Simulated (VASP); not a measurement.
# C in VASP: single point with PBE+D3(BJ)

Aim: the single point of C with PBE+D3(BJ).

All numbers are computed with VASP 6.6.1; they aren't measurements. Logs are shortened: lines on timing, memory, paths and dates and some standing lists are left out, and cuts for length are marked.

## 1. The cell of the first run

The cell holds a slab with vacuum, 4 atoms: a = 2.466 Å, b = 2.466 Å, c = 17.500 Å, α = 90.00°, β = 90.00°, γ = 120.00°.

## 2. Single point, PBE+D3(BJ) (layers slid over each other)

The input, INCAR:

```
SYSTEM = C
PREC = Accurate ; ENCUT = 520
EDIFF = 1E-6 ; ISMEAR = 0
SIGMA = 0.1 ; LREAL = .FALSE.
LASPH = .TRUE. ; NELM = 120
ALGO = Normal ; ISIF = 2
LWAVE = .FALSE. ; LCHARG = .FALSE.
LDIPOL = .TRUE. ; IDIPOL = 3
DIPOL = 0.5 0.5 0.343 ; GGA = PE
IVDW = 12 ; NBANDS = 16
GGA_COMPAT = .FALSE. ; NELMDL = -8
```

The input, KPOINTS:

```
regular mesh
0
G
  15 15 1
  0 0 0
```

The input, POSCAR:

```
C
1.0
    2.4657005876      0.0000000000      0.0000000000
   -1.2328502938      2.1353593470      0.0000000000
    0.0000000000      0.0000000000     17.5000000000
C
4
Direct
    0.3333333333      0.6666666667      0.2571428571
    0.6666666667      0.3333333333      0.2571428571
    0.6666666667      0.8333333333      0.4291428571
    0.3333333333      1.1666666667      0.4291428571
```

Potentials or basis: VASP PAW PBE potentials, release 64 (C).

Command:

```
cat potpaw_PBE.64/C/POTCAR > POTCAR
mpirun -np 1 vasp_std > vasp.out
```

OUTCAR:

```text
SYSTEM = C
   PREC = Accurate
   ENCUT = 520
   EDIFF = 1E-6
   ISMEAR = 0
   LREAL = .FALSE.
   LASPH = .TRUE.
   NELM = 120
   ISIF = 2
   GGA = PE
   IVDW = 12
   NELMDL = -8
 IVDW          = 12

 ion  position               nearest neighbor table
   1  0.333  0.667  0.257-   2 1.42   2 1.42   2 1.42
   2  0.667  0.333  0.257-   1 1.42   1 1.42   1 1.42
   3  0.667  0.833  0.429-   4 1.42   4 1.42   4 1.42
   4  0.333  0.167  0.429-   3 1.42   3 1.42   3 1.42

  LATTYP: Found a hexagonal cell.
 ALAT       =     2.4657005876
 C/A-ratio  =     7.0973743073

  Lattice vectors:

 A1 = (   2.4657005876,   0.0000000000,   0.0000000000)
 A2 = (  -1.2328502938,   2.1353593470,   0.0000000000)
 A3 = (   0.0000000000,   0.0000000000,  17.5000000000)

Analysis of symmetry for initial positions (statically):
=====================================================================
 Subroutine PRICEL returns:
 Original cell was already a primitive cell.

 Routine SETGRP: Setting up the symmetry group for a
 hexagonal supercell.

 Subroutine GETGRP returns: Found  8 space group operations
 (whereof  4 operations were pure point group operations)
 out of a pool of 24 trial point group operations.

The static configuration has the point symmetry C_2v.
 The point group associated with its full space group is D_2h.

Analysis of symmetry for dynamics (positions and initial velocities):
=====================================================================
 Subroutine PRICEL returns:
 Original cell was already a primitive cell.

 Routine SETGRP: Setting up the symmetry group for a
 hexagonal supercell.

 Subroutine GETGRP returns: Found  8 space group operations
 (whereof  4 operations were pure point group operations)
 out of a pool of 24 trial point group operations.

The dynamic configuration has the point symmetry C_2v.
 The point group associated with its full space group is D_2h.

 Subroutine INISYM returns: Found  8 space group operations
 (whereof  4 operations are pure point group operations),
 and found     1 'primitive' translations

----------------------------------------------------------------------------------------

                                     Primitive cell

  volume of cell :      92.1402

[... 98 lines left out ...]
   ISIF   =      2    stress and relaxation
   ISYM   =      2    0-nonsym 1-usesym 2-fastsym
   POTIM  = 0.5000    time-step for ionic-motion
   TEBEG  =    0.0;   TEEND  =   0.0 temperature during run
   PSTRESS=    0.0 pullay stress
   NELECT =      16.0000    total number of electrons
   NUPDOWN=      -1.0000    fix difference up-down
   EMIN   =  10.00;   EMAX   =-10.00  energy-range for DOS
   EFERMI =   0.00;   METHOD = LEGACY
   ISMEAR =     0;   SIGMA  =   0.10  broadening in eV -4-tet -1-fermi 0-gaus
   EFERMI_NEDOS =   21; number of points for ismear=-14 and -15
   IALGO  =     38    algorithm
   IMIX   =      4    mixing-type and parameters
     AMIX     =   0.40;   BMIX     =  1.00
     AMIX_MAG =   1.60;   BMIX_MAG =  1.00
  volume/ion in A,a.u.               =      23.04       155.45
  Fermi-wavevector in a.u.,A,eV,Ry     =   0.913338  1.725959 11.349803  0.834187
  Thomas-Fermi vector in A             =   2.037838
   LORBIT       =      0    0 simple, 1 ext, 2 COOP (PROOUT), +10 PAW based schemes
   GGA     = PE    functional components
   LHFCALC =     F    Hartree Fock is set to
   AEXX    =    0.0000 exact exchange contribution
   IVDW    =    12    specifies the selected vdW correction
   LEPSILON=     F    determine dielectric tensor
   LRPA    =     F    only Hartree local field effects (RPA)
 non-spin polarized calculation
 Gauss-broadening in eV      SIGMA  =   0.10
  energy-cutoff  :      520.00
  volume of cell :       92.14
 maximum number of plane-waves:      2521
   NGX =  9   NGY =  9   NGZ = 65

 dipolmoment           0.000000      0.000000      0.000003 electrons x Angstroem

 number of electron      15.9999997 magnetization

 dipolmoment           0.000000      0.000000     -0.000000 electrons x Angstroem

 Free energy of the ion-electron system (eV)
  ---------------------------------------------------
  ext. energy  EPLUGINS =         0.00000000
  ---------------------------------------------------
  free energy    TOTEN  =       -36.79075572 eV

  energy without entropy =      -36.79073953  energy(sigma->0) =      -36.79074762

 E-fermi :  -0.8985     XC(G=0):  -4.3603

 val. band max:       -1.1016328977   @ k =   0.3333   0.3333   0.0000
 cond. band min:      -0.6953578642   @ k =   0.3333   0.3333   0.0000
 fundamental gap:      0.4062750336
 Fermi energy:        -0.8984953671

 k-point     1 :       0.0000    0.0000    0.0000
  band No.  band energies     occupation
      1     -20.5515      2.00000
      2     -20.2177      2.00000
      3      -9.2439      2.00000
      4      -7.6309      2.00000
      5      -3.9155      2.00000
      6      -3.8990      2.00000
[... 433 lines left out ...]
      3      -9.6568      2.00000
      4      -9.5195      2.00000
      5      -6.7343      2.00000
      6      -6.6563      2.00000
[... 8 lines left out ...]
     15       7.6024      0.00000
     16       8.6218      0.00000

 [... further k-points ...]

------------------------ aborting loop because EDIFF is reached ----------------------------------------

 vacuum level on the upper side and lower side of the slab       (xc-potential included)        -0.153        -0.153

 Edisp (eV)   -0.51517

 E8    (eV) :    -0.1559

  FORCE on cell =-STRESS in cart. coord.  units (eV):
  Direction    XX          YY          ZZ          XY          YZ          ZX
  --------------------------------------------------------------------------------------
  -------------------------------------------------------------------------------------
  Total       0.00100     0.08731     0.83745    -0.07475     0.00000     0.00000
  in kB       0.01737     1.51820    14.56193    -1.29976     0.00000     0.00000
  external pressure =        5.37 kB  Pullay stress =        0.00 kB

 VOLUME and BASIS-vectors are now :
 -----------------------------------------------------------------------------
  energy-cutoff  :      520.00
  volume of cell :       92.14
      direct lattice vectors                 reciprocal lattice vectors
     2.465700588  0.000000000  0.000000000     0.405564246  0.234152627  0.000000000
    -1.232850294  2.135359347  0.000000000     0.000000000  0.468305253  0.000000000
     0.000000000  0.000000000 17.500000000     0.000000000  0.000000000  0.057142857

 POSITION                                       TOTAL-FORCE (eV/Angst)
 -----------------------------------------------------------------------------------
     -0.00000      1.42357      4.50000         0.002543      0.001468     -0.143253
      1.23285      0.71179      4.50000        -0.002543     -0.001468     -0.143253
      0.61643      1.77947      7.51000        -0.002543     -0.001468      0.143253
      0.61643      0.35589      7.51000         0.002543      0.001468      0.143253
 -----------------------------------------------------------------------------------
    total drift:                                0.000000      0.000000     -0.000008

  FREE ENERGIE OF THE ION-ELECTRON SYSTEM (eV)
  ---------------------------------------------------
  free  energy   TOTEN  =       -37.3059227166 eV

  energy  without entropy=      -37.3059065286  energy(sigma->0) =      -37.30591462

 vacuum level on the upper side and lower side of the slab         3.372         3.371
```

Run time: 3.2 min. Hardware: 1 thread of Intel Xeon 8481C, shared host; peak memory 0.24 GiB.

What came out:

* Free energy: -37.3059 eV
* Largest force: 0.143 eV/Å
* Dispersion energy per atom: -0.129 eV

Forces on the atoms (eV/Å):
```
C    0.003  0.001 -0.143
C   -0.003 -0.001 -0.143
C   -0.003 -0.001  0.143
C    0.003  0.001  0.143
```

Caveat: the cell differs from its parent crystal (layers slid over each other).
